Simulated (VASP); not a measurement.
Li2Cd, 6 atoms in the cell. It takes space group Fd-3m (No. 227, cubic). The conventional cell has a = 7.557 Å, b = 7.557 Å, c = 7.557 Å, α = 90.00°, β = 90.00°, γ = 90.00°. Within 3.5 Å of Li (site symmetry -3m) lie 6 Li at 2.67 Å and 6 Cd at 3.13 Å. Within 4.1 Å of Cd (site symmetry -43m) lie 12 Li at 3.13 Å and 4 Cd at 3.27 Å. The cell was generated, and may not be a known phase.

- Program: VASP 6.6.1
- Task: relaxation of cell and atoms
- Functional: PBE
- Potentials or basis: VASP PAW PBE potentials, release 64 (Li_sv, Cd)
- Cutoff: 600 eV
- k mesh: 10 × 10 × 10
- Occupations: gaussian, width 0.1 eV
- Spin: no spin polarisation
- Dipole correction: no
- Further INCAR settings: ALGO = Fast; EDIFF = 1e-06; IBRION = 2; EDIFFG = -0.01; NSW = 100; ISIF = 3

Potentials or basis: VASP PAW PBE potentials, release 64 (Li_sv, Cd).

Command:

```sh
$ cat potpaw_PBE.64/Li_sv/POTCAR potpaw_PBE.64/Cd/POTCAR > POTCAR
$ mpirun -np 1 vasp_std > vasp.out
```

Hardware: 1 thread of Intel(R) Xeon(R) Platinum 8259CL CPU @ 2.50GHz (Skylake/Cascade Lake), with other jobs on the host.

**Question.** How long does it take, and how much memory?

**Answer.** Run time: 22 min on 1 thread of Intel(R) Xeon(R) Platinum 8259CL CPU @ 2.50GHz (Skylake/Cascade Lake) (shared host), peak memory 0.4 GiB. Counts: scf iterations 50, k points 47, ion steps 3.
